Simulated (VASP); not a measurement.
V, 2 atoms in the cell. The structure is cubic, space group Fd-3m (No. 227). The conventional cell has a = 4.480 Å, b = 4.480 Å, c = 4.480 Å, α = 90.00°, β = 90.00°, γ = 90.00°. Within 2.6 Å of V (site symmetry -43m) lie 4 V at 1.94 Å. This isn't the form of V at room conditions, which is bcc.

| Quantity | Value |
| --- | --- |
| Program | VASP 6.6.1 |
| Task | single point |
| Functional | LDA |
| Potentials or basis | VASP PAW LDA potentials, release 64 (V_sv) |
| Cutoff | 500 eV |
| k mesh | 13 × 13 × 13 |
| Occupations | fermi-dirac, width 0.05 eV |
| Spin | no spin polarisation |
| Dipole correction | no |
| Further INCAR settings | ALGO = Normal; EDIFF = 1e-06; NBANDS = 20 |

Potentials or basis: VASP PAW LDA potentials, release 64 (V_sv).

Launch:

```bash
$ cat potpaw_LDA.64/V_sv/POTCAR > POTCAR
$ mpirun -np 1 vasp_std > vasp.out
```

Hardware: 1 thread of Intel Xeon 8259CL, with other jobs on the host.

How long does it take, and how much memory?

It took 42 s on 1 thread of Intel Xeon 8259CL, on a shared host, peak memory 0.14 GiB. Counts: scf iterations 11, k points 84.
